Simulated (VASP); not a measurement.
# H7C2Cl in VASP: further runs, part 3 of 3

VASP 6.6.1. The steps go on from the part before.

### Step 4. Single point, PBE+D3(BJ)

INCAR reads:

```
SYSTEM = H7C2Cl
ALGO = Normal
EDIFF = 1E-6
ENCUT = 520
GGA = PE
GGA_COMPAT = .FALSE.
ISIF = 2
ISMEAR = -1
IVDW = 12
LASPH = .TRUE.
LCHARG = .FALSE.
LREAL = .FALSE.
LWAVE = .FALSE.
NBANDS = 54
NELM = 120
PREC = Accurate
SIGMA = 0.05
```

KPOINTS reads:

```
k-points
0
G
  1 1 1
  0 0 0
```

POSCAR reads:

```
H7C2Cl
1.0
    8.4553600000      0.0000000000      0.0000000000
    0.0000000000      8.4553600000      0.0000000000
    0.0000000000      0.0000000000      8.4553600000
C Cl H
6 3 21
Direct
    0.8846696060      0.0049436097      0.4207272074
    0.4770465125      0.1028460054      0.5801881883
    0.5623178670      0.6912065246      0.0758099005
    0.9174890247      0.4236247777      0.3667023048
    0.1124375544      1.0547155887      0.7663186428
    0.9550509972      0.4297865496      0.8833568293
    0.9785981910     -0.0223645120      0.2369029823
    0.6185070772      0.0502639746      0.7386202362
    0.4700332097      0.6713374711      0.2650271544
    0.9252119366     -0.0956434735      0.4919837831
    0.9516567006      0.1057317489      0.4666152594
    0.7573066079      0.0118977785      0.4049502328
    0.4748703781      0.2200497672      0.5414790145
    0.5245075313      0.0062209060      0.4915934981
    0.3699665065      0.0443978731      0.6168513227
    0.6851866745      0.6365548007      0.0764367218
    0.4863187375      0.5829320100      0.0178111872
    0.5392555728      0.8175878969      0.0246707414
    0.9420296711      0.5542283238      0.3728404231
    0.7987832570      0.4264513870      0.3283006282
    0.9426446656      0.3662883662      0.4813869545
    0.9955696741      0.3816277486      0.2782850168
    0.1648658366      1.0262247852      0.6475300874
    0.1238859138      0.9487473035      0.8468829240
   -0.0139674715      1.0879371192      0.7580162169
    0.1691589714      1.1627180865      0.8054181017
    0.9026700223      0.5493675018      0.9145796276
    0.8722514476      0.3329012603      0.9302265072
    1.0792680619      0.4066769481      0.9630695795
    0.9695979828      0.4133827537      0.7545746130
```

Potentials or basis: VASP PAW PBE potentials, release 64 (C, Cl, H).

On the command line:

```sh
> cat potpaw_PBE.64/C/POTCAR potpaw_PBE.64/Cl/POTCAR potpaw_PBE.64/H/POTCAR > POTCAR
> mpirun -np 1 vasp_gam > vasp.out
```

OUTCAR:

```text
SYSTEM = H7C2Cl
   EDIFF = 1E-6
   ENCUT = 520
   GGA = PE
   ISIF = 2
   ISMEAR = -1
   IVDW = 12
   LASPH = .TRUE.
   LREAL = .FALSE.
   NELM = 120
   PREC = Accurate
 IVDW          = 12

 ion  position               nearest neighbor table
   1  0.885  0.005  0.421-  12 1.09  11 1.09  10 1.10   7 1.76
   2  0.477  0.103  0.580-  13 1.04  15 1.08  14 1.18   8 1.85
   3  0.562  0.691  0.076-  16 1.14  18 1.17  17 1.22   9 1.79
   4  0.917  0.424  0.367-  20 1.06  22 1.06  21 1.10  19 1.12
   5  0.112  0.055  0.766-  26 1.08  25 1.11  23 1.12  24 1.13
   6  0.955  0.430  0.883-  30 1.10  27 1.13  28 1.15  29 1.26
   7  0.979  0.978  0.237-   1 1.76
   8  0.619  0.050  0.739-   2 1.85
   9  0.470  0.671  0.265-   3 1.79
  10  0.925  0.904  0.492-   1 1.10
  11  0.952  0.106  0.467-   1 1.09
  12  0.757  0.012  0.405-   1 1.09
[... 16 lines left out ...]
  29  0.079  0.407  0.963-   6 1.26
  30  0.970  0.413  0.755-   6 1.10

  LATTYP: Found a simple cubic cell.
 ALAT       =     8.4553600000

  Lattice vectors:

 A1 = (   8.4553600000,   0.0000000000,   0.0000000000)
 A2 = (   0.0000000000,   8.4553600000,   0.0000000000)
 A3 = (   0.0000000000,   0.0000000000,   8.4553600000)

Analysis of symmetry for initial positions (statically):
=====================================================================
 Subroutine PRICEL returns:
 Original cell was already a primitive cell.

 Routine SETGRP: Setting up the symmetry group for a
 simple cubic supercell.

 Subroutine GETGRP returns: Found  1 space group operations
 (whereof  1 operations were pure point group operations)
 out of a pool of 48 trial point group operations.

The static configuration has the point symmetry C_1 .

Analysis of symmetry for dynamics (positions and initial velocities):
=====================================================================
 Subroutine PRICEL returns:
[... 163 lines left out ...]
  Fermi-wavevector in a.u.,A,eV,Ry     =   0.782451  1.478619  8.329898  0.612230
  Thomas-Fermi vector in A             =   1.886178
   LORBIT       =      0    0 simple, 1 ext, 2 COOP (PROOUT), +10 PAW based schemes
   GGA     = PE    functional components
   LHFCALC =     F    Hartree Fock is set to
   AEXX    =    0.0000 exact exchange contribution
   IVDW    =    12    specifies the selected vdW correction
   LEPSILON=     F    determine dielectric tensor
   LRPA    =     F    only Hartree local field effects (RPA)
 non-spin polarized calculation
  energy-cutoff  :      520.00
  volume of cell :      604.50
 maximum number of plane-waves:      8140
 NGX is ok and might be reduce to    64

 number of electron      65.9999995 magnetization

 Free energy of the ion-electron system (eV)
  ---------------------------------------------------
  ext. energy  EPLUGINS =         0.00000000
  ---------------------------------------------------
  free energy    TOTEN  =      -137.50442988 eV

  energy without entropy =     -137.50442988  energy(sigma->0) =     -137.50442988

 E-fermi :  -3.4034     XC(G=0):  -4.8855

 val. band max:       -4.6257228578   @ k =   0.0000   0.0000   0.0000
 cond. band min:       0.5218766498   @ k =   0.0000   0.0000   0.0000
 fundamental gap:      5.1475995076
 Fermi energy:        -3.4033889935

 k-point     1 :       0.0000    0.0000    0.0000
  band No.  band energies     occupation
      1     -19.2251      2.00000
      2     -19.1551      2.00000
      3     -19.0266      2.00000
      4     -15.0592      2.00000
      5     -14.9897      2.00000
      6     -14.7406      2.00000
[... 37 lines left out ...]
     44       3.0342      0.00000
     45       3.2400      0.00000
 [bands above 45 left out]

------------------------ aborting loop because EDIFF is reached ----------------------------------------

 Edisp (eV)   -0.81266

 E8    (eV) :    -0.1928

  FORCE on cell =-STRESS in cart. coord.  units (eV):
  Direction    XX          YY          ZZ          XY          YZ          ZX
  --------------------------------------------------------------------------------------
  -------------------------------------------------------------------------------------
  Total      -4.50995    -9.72119    -0.36935     1.84830     2.35889    -3.19107
  in kB     -11.95325   -25.76521    -0.97893     4.89877     6.25204    -8.45767
  external pressure =      -12.90 kB  Pullay stress =        0.00 kB

 VOLUME and BASIS-vectors are now :
 -----------------------------------------------------------------------------
  energy-cutoff  :      520.00
  volume of cell :      604.50
      direct lattice vectors                 reciprocal lattice vectors
     8.455360000  0.000000000  0.000000000     0.118268175  0.000000000  0.000000000
     0.000000000  8.455360000  0.000000000     0.000000000  0.118268175  0.000000000
     0.000000000  0.000000000  8.455360000     0.000000000  0.000000000  0.118268175

 POSITION                                       TOTAL-FORCE (eV/Angst)
 -----------------------------------------------------------------------------------
      7.48020      0.04180      3.55740         1.403084     -0.364562      0.386024
      4.03360      0.86960      4.90570         1.972849     -5.194432     -0.389053
      4.75460      5.84440      0.64100        -1.505739     -2.275264     -1.504593
      7.75770      3.58190      3.10060         1.024749      2.056810      1.125494
      0.95070      0.46264      6.47950        -0.389275     -0.748953     -0.402323
      8.07530      3.63400      7.46910         1.044948     -0.894475      2.548672
[... 22 lines left out ...]
      0.67024      3.43860      8.14310        -2.604738      0.739900     -2.070168
      8.19830      3.49530      6.38020         0.230831      0.178136      0.475101
 -----------------------------------------------------------------------------------
    total drift:                                0.001202     -0.000191      0.000105

  FREE ENERGIE OF THE ION-ELECTRON SYSTEM (eV)
  ---------------------------------------------------
  free  energy   TOTEN  =      -138.3170931908 eV

  energy  without entropy=     -138.3170931907  energy(sigma->0) =     -138.31709319
```

stdout:

```text
POSCAR found type information on POSCAR C ClH
 POSCAR found :  3 types and      30 ions
 scaLAPACK will be used
 -----------------------------------------------------------------------------
|                                                                             |
|                                                                             |
|     You have a (more or less) 'large supercell' and for larger cells it     |
|     might be more efficient to use real-space projection operators.         |
|     Therefore, try LREAL= Auto in the INCAR file.                           |
|     Mind: For very accurate calculation, you might also keep the            |
|     reciprocal projection scheme (i.e. LREAL=.FALSE.).                      |
|                                                                             |
 -----------------------------------------------------------------------------

 LDA part: xc-table for (Slater+PW92), standard interpolation
 POSCAR, INCAR and KPOINTS ok, starting setup
 FFT: planning ... GRIDC
 FFT: planning ... GRID_SOFT
 FFT: planning ... GRID
 WAVECAR not read
 entering main loop
```

It took 72 s on 1 thread of Intel Xeon 8481C, shared host; peak memory 0.56 GiB.

What came out:

* Free energy: -138.3171 eV
* Pressure: -1.3 GPa
* Largest force: 5.570 eV/Å
* Dispersion energy per atom: -0.027 eV

Forces on the atoms (eV/Å):
```
C    1.403 -0.365  0.386
C    1.973 -5.194 -0.389
C   -1.506 -2.275 -1.505
C    1.025  2.057  1.125
C   -0.389 -0.749 -0.402
C    1.045 -0.894  2.549
Cl   0.173 -0.275 -1.196
Cl  -0.389  0.886 -0.111
Cl   0.304  0.514  0.769
H   -0.598 -0.068  0.128
H   -0.956  0.309  0.312
H   -0.018  0.269  0.208
H    0.140  1.646 -0.282
H   -0.810  2.074  0.446
H   -0.646  0.604  0.312
H   -0.830  1.266  0.177
H    1.451  2.585  0.009
H    0.617 -2.048  0.571
H    0.226 -0.684  0.388
H   -1.477 -0.764 -0.237
H   -0.415  0.222 -0.351
H    0.615 -0.736 -0.944
H   -0.758  0.011  0.678
H    0.133  1.015 -0.447
H    0.233 -0.412 -0.260
H    0.515  0.033  0.573
H    0.609 -0.982 -0.344
H    0.705  1.035 -0.571
H   -2.605  0.740 -2.070
H    0.231  0.178  0.475
```

Caveat: the k points lie up to 0.74 Å⁻¹ apart; the atoms stand as in a frame of molecular dynamics.

### Step 5. Single point, PBE+D3(BJ)

INCAR reads:

```
ALGO = Normal ; EDIFF = 1E-6
ENCUT = 520 ; GGA = PE
GGA_COMPAT = F ; ISIF = 2
ISMEAR = -1 ; IVDW = 12
LASPH = T ; LCHARG = F
LREAL = F ; LWAVE = F
NBANDS = 54 ; NELECT = 75.0
NELM = 120 ; PREC = Accurate
SIGMA = 0.05
```

KPOINTS reads:

```
k-points
0
Gamma
  1 1 1
```

POSCAR reads:

```
H7C2Cl
1.0
    8.4553600000      0.0000000000      0.0000000000
    0.0000000000      8.4553600000      0.0000000000
    0.0000000000      0.0000000000      8.4553600000
C Cl H
6 3 21
Direct
    0.8524415282      0.0490812928      0.4054706127
    0.5290726829      0.0641723120      0.5747951595
    0.5628973811      0.6662992469      0.0691987095
    0.9309242894      0.4334528630      0.3614866783
    0.1729908602      1.0123755819      0.7821784052
    0.9436026379      0.4056953223      0.9257204897
    0.9433424479     -0.0340021004      0.1951897968
    0.6465129811      0.0464675661      0.7779207509
    0.4408919313      0.7193306967      0.2552936835
    0.7824504220     -0.0595716800      0.4153341786
    0.9612127692      0.0533507739      0.4761713280
    0.7826278242      0.1554989971      0.4055179200
    0.5379309692      0.1865207395      0.5410177686
    0.5610997048     -0.0293186807      0.4694300420
    0.4122000719      0.0359062181      0.6162245014
    0.5046857851      0.5672733036      0.0074745487
    0.5745704500      0.7752478901     -0.0179767627
    0.6578312455      0.6154084510      0.1455881240
    0.9195823714      0.5590891458      0.3944243651
    0.8142763880      0.3944716724      0.3387910154
    0.9839320857      0.3766013511      0.4681882262
    0.9945643947      0.4382545510      0.2536379291
    0.0793815994      1.0350712447      0.6890303902
    0.2582385611      0.9111261969      0.7518426182
    0.1016041895      0.9844524657      0.8919076184
    0.2432421565      1.1234175718      0.7886949816
    0.8663498656      0.5059039473      0.9655413844
    0.9167675888      0.2953984218      0.9958180373
    1.0847911857      0.4383728191      0.9389665254
    0.9151473148      0.3843715702      0.7987122961
```

On the command line:

```sh
> cat potpaw_PBE.64/C/POTCAR potpaw_PBE.64/Cl/POTCAR potpaw_PBE.64/H/POTCAR > POTCAR
> mpirun -np 1 vasp_gam > vasp.out
```

It took 64 s on 1 thread of Intel Xeon 8481C, shared host; peak memory 0.56 GiB.

Results (log left out):

- Free energy: -134.1179 eV
- Largest force: 4.402 eV/Å
- Dispersion energy per atom: -0.028 eV

Forces on the atoms (eV/Å):
```
C   -0.685  0.717  2.744
C   -1.116 -2.102 -3.650
C    1.511 -0.019 -2.968
C    0.418  1.320  1.244
C   -0.325  0.095 -0.281
C    1.610 -0.051  0.491
Cl   1.588 -1.495 -3.823
Cl   1.640 -0.308  2.399
Cl  -2.349  0.965  2.752
H    0.144  0.400  0.610
H   -0.295  0.104 -0.007
H   -0.263  0.473  0.208
H    0.194  0.505 -0.368
H   -0.696  1.885  1.919
H   -0.462 -0.074 -0.109
H   -0.061  0.000  0.056
H    0.629 -1.562  1.566
H    0.184  0.712 -1.335
H   -0.002 -0.023  0.202
H   -1.212 -0.729 -0.102
H   -0.091 -0.026 -0.922
H    0.993 -0.600 -0.771
H    0.926 -0.553  0.332
H   -1.248  0.784  0.189
H    0.914  0.193 -0.443
H   -0.399 -0.305  0.327
H    0.460 -0.451 -0.155
H    0.157  0.628 -0.437
H   -2.343 -0.577 -0.198
H    0.180  0.094  0.528
```

Levels at points of the mesh, in eV from the Fermi level:
```tsv
k point	band 35	band 36	band 37	band 38	band 39	band 40
(0.00, 0.00, 0.00)	-0.64	-0.33	-0.26	0.03	0.08	0.34
```

Caveat: the k points lie up to 0.74 Å⁻¹ apart, too coarse for converged energies and pressures of a metal; the cell carries a net charge on a neutralising background, which shifts energy and pressure; the cell is charged against a uniform background, so pressure and absolute levels hang on convention; an odd number of electrons without spin polarisation forces a metal; a magnetic or distorted state may lie lower.

### Step 6. Single point, PBE+D3(BJ)

INCAR reads:

```
SYSTEM = H7C2Cl
PREC = Accurate
ENCUT = 520
EDIFF = 1E-6
ISMEAR = -1
SIGMA = 0.05
LREAL = .FALSE.
LASPH = .TRUE.
NELM = 120
ALGO = Normal
ISIF = 2
LWAVE = .FALSE.
LCHARG = .TRUE.
GGA = PE
IVDW = 12
LELF = .TRUE.
LVHAR = .TRUE.
NBANDS = 54
GGA_COMPAT = .FALSE.
```

KPOINTS reads:

```
Automatic mesh
0
G
  1 1 1
  0 0 0
```

POSCAR reads:

```
H7C2Cl
1.0
    8.4553600000      0.0000000000      0.0000000000
    0.0000000000      8.4553600000      0.0000000000
    0.0000000000      0.0000000000      8.4553600000
C Cl H
6 3 21
Direct
    0.9256850093     -0.1504607728      0.3693278583
    0.4046782159      0.1752852628      0.5535423684
    0.5350452258      0.7109100026      0.1113258336
    0.9082167998      0.4254815880      0.3637219468
   -0.0711974416      1.0969018469      0.8940246187
    0.9649263899      0.5686570412      0.8281847254
    1.0734137872     -0.0171370586      0.2918503766
    0.5544175529      0.0656270106      0.6535972448
    0.5521586307      0.5924171177      0.2816083526
    0.9094349620     -0.1240396624      0.4960640351
    0.8139097567     -0.1229279416      0.3097088711
    0.9585517352     -0.2785688605      0.3655551035
    0.4374148469      0.2332839761      0.4555571850
    0.3358816183      0.0667269046      0.5210067933
    0.3430250161      0.2513671801      0.6410016841
    0.5770777353      0.6770143436     -0.0085507891
    0.4088530825      0.7539359649      0.1109000681
    0.5860069826      0.8235486130      0.1419099837
    1.0381580441      0.4435647920      0.3450000946
    0.8653682398      0.4150739886      0.2442592628
    0.8556939030      0.5187123907      0.4334055558
    0.8994058207      0.3144041176      0.4329088294
   -0.1546829467      1.0063084245      0.9448444537
   -0.1123311130      1.2056376074      0.9462163645
   -0.0828468569      1.1133884305      0.7630899217
    0.0456988230      1.0609010143      0.9145086667
    0.9524136169      0.6803495061      0.8439380464
    0.8881585172      0.5229700450      0.7294071453
    0.9186243992      0.5083994058      0.9292330545
    1.0877005828      0.5419757408      0.8062814593
```

Potentials or basis: VASP PAW PBE potentials, release 64 (C, Cl, H).

On the command line:

```sh
> cat potpaw_PBE.64/C/POTCAR potpaw_PBE.64/Cl/POTCAR potpaw_PBE.64/H/POTCAR > POTCAR
> mpirun -np 1 vasp_gam > vasp.out
```

Run time: 71 s. Hardware: 1 thread of Intel Xeon 8481C, shared host; peak memory 0.56 GiB.

The run converged. Its results:

| Item | Value |
| --- | --- |
| Free energy | -138.8025 eV |
| Pressure | 0.6 GPa |
| Largest force | 6.537 eV/Å |
| Dispersion energy per atom | -0.026 eV |

Forces on the atoms (eV/Å):
```
C   -0.023 -0.169  0.719
C   -2.269 -3.316  3.332
C   -1.771  1.729 -0.117
C    1.831 -0.928  0.383
C   -2.297 -0.489 -1.082
C   -0.408 -6.018 -1.930
Cl  -0.211 -0.531  0.179
Cl   1.053  0.397  0.249
Cl   0.204 -0.587 -0.251
H    0.089  0.205 -0.185
H    0.137 -0.263 -0.112
H    0.047  0.905 -0.569
H    1.606  1.924 -3.018
H   -0.548  1.341 -0.157
H    0.160 -0.333 -0.437
H   -0.098 -0.651  0.814
H    0.481 -0.881 -0.537
H    1.002  0.486  0.047
H   -0.510  0.194  0.463
H   -0.791 -0.113 -0.284
H   -0.196  0.416 -0.050
H   -0.191  0.155 -0.458
H    0.551  0.297 -0.764
H    0.471  0.669  0.449
H   -0.310 -0.402  0.630
H    1.583 -0.099  0.747
H   -0.822  6.450  0.672
H    0.690  0.515  0.346
H    0.075 -0.535  0.967
H    0.464 -0.370 -0.045
```

Stress tensor (GPa, compression positive):
```
 0.51 -0.19  0.60
-0.19  1.36 -0.04
 0.60 -0.04  0.01
```

Levels at points of the mesh, in eV from the Fermi level:
| k point | band 29 | band 30 | band 31 | band 32 | band 33 | band 34 | band 35 | band 36 | band 37 | band 38 |
| --- | --- | --- | --- | --- | --- | --- | --- | --- | --- | --- |
| (0.00, 0.00, 0.00) | -1.57 | -1.54 | -1.49 | -1.40 | -1.20 | 4.02 | 4.66 | 4.80 | 5.31 | 5.77 |

Caveat: the k points lie up to 0.74 Å⁻¹ apart; the atoms stand as in a frame of molecular dynamics.

### Step 7. Summary

```csv
task,cell,pressure (GPa),largest force (eV/Å)
single point,"as given, atomic positions A",-0.5,3.34
relaxation of the atoms,"atoms relaxed, atomic positions B",0.5,0.25
single point,"as given, atomic positions C",-1.3,5.57
single point,"as given, atomic positions D",0.6,6.54
```

Alike in all rows: level PBE+D3(BJ); potentials or basis VASP PAW PBE potentials, release 64 (C, Cl, H); no spin polarisation; k mesh 1 × 1 × 1; cutoff (eV) 520; smearing fermi-dirac 0.05 eV.

Caveats: all runs use coarse meshes; the atoms stand as in a frame of molecular dynamics (at least some runs); the relaxation stopped at its first step, so nothing moved (at least some runs); the relaxation stopped at a loose force limit of 0.3 eV/Å, so its end isn't a converged minimum (at least some runs).

Total energies depend on the potentials used, so only differences within one code and one set of settings carry meaning.
